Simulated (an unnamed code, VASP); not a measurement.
# Two plane-wave programs on C

Contents of INCAR:

```
PREC = Accurate
ENCUT = 910
EDIFF = 1E-7
ISMEAR = 0
SIGMA = 0.1
LREAL = False
LASPH = True
NELM = 120
ALGO = Normal
ISIF = 3
LWAVE = False
LCHARG = False
GGA = PE
IBRION = 2
NSW = 90
EDIFFG = -0.04
GGA_COMPAT = False
NELMIN = 4
```

The input KPOINTS:

```
regular mesh
0
Gamma
  6 8 6
```

The input POSCAR:

```
C
1.0
    2.7544920200      0.0000000000      0.0000000000
    0.0000000000      2.1271635300      0.0000000000
   -1.1382990200      0.0000000000      2.7687800900
C
4
Direct
    0.7743377800      0.1595428100      0.1612302100
    0.2256622200      0.6595428100      0.3387697900
    0.2256622200      0.8404571900      0.8387697900
    0.7743377800      0.3404571900      0.6612302100
```

Input for the unnamed code:

```yaml
crystal:
  lattice:
    - [2.75449202, 0.0, 0.0]
    - [0.0, 2.12716353, 0.0]
    - [-1.13829902, 0.0, 2.76878009]
  atoms:
    - { symbol: C, position: [0.77433778, 0.15954281, 0.16123021] }
    - { symbol: C, position: [0.22566222, 0.65954281, 0.33876979] }
    - { symbol: C, position: [0.22566222, 0.84045719, 0.83876979] }
    - { symbol: C, position: [0.77433778, 0.34045719, 0.66123021] }
basis:
  ecutwfc: 420
kpoints:
  mp_grid: { grid: [6, 8, 6] }
hamiltonian:
  xc: pbe
scf:
  occupations: { method: gaussian, width: 0.1 }
  lower_state_search: "off"
output:
  forces: true
  stress: true
  eigenvalues: true
relax:
  adjacent_minimum: "off"
  f_tol: 0.04
  max_steps: 70
  cell: { stress_tol: 0.4 }
```

Alike in both runs: task relaxation of cell and atoms; functional PBE; k mesh 6 × 8 × 6; occupations gaussian, width 0.1 eV; no spin polarisation.

|  | VASP | unnamed code |
| --- | --- | --- |
| version | VASP 6.6.1 | unnamed code |
| potentials or method | VASP PAW PBE potentials, release 64 (C_h), cutoff 910 eV | scalar-relativistic, plane waves, PAW |
| valence electrons in the cell | 16 | 16 |

|  | VASP | unnamed code | unnamed code less VASP |
| --- | --- | --- | --- |
| relaxed volume (Å³/atom) | 6.94 | 10.28 | +3.347 |
| relaxed cell length with the largest relative difference (Å) | 3.640 | 5.217 | +1.5770 |

One of these differences is far larger than is usual between the two programs; its cause wasn't traced.

The k mesh is coarse, so the values compare programs but aren't converged. Noted on VASP's run: the cutoff is short for stress, so the pressure is rough; the volume moved by over 15 %.

Cost of the runs:

- unnamed code: 100 s of wall time on 1 thread of an Arm Neoverse V1, started by `dft run input.yaml --threads 1 --pin off --max-ram 2560MiB --backend cpu --events-out ev --progress --plain --runs-dir out`.

Each run was timed once on a shared host, so it is rough. The unnamed code's time covers its whole relaxation, of 41 steps. The unnamed code was a development build. These times show the scale of the cost.
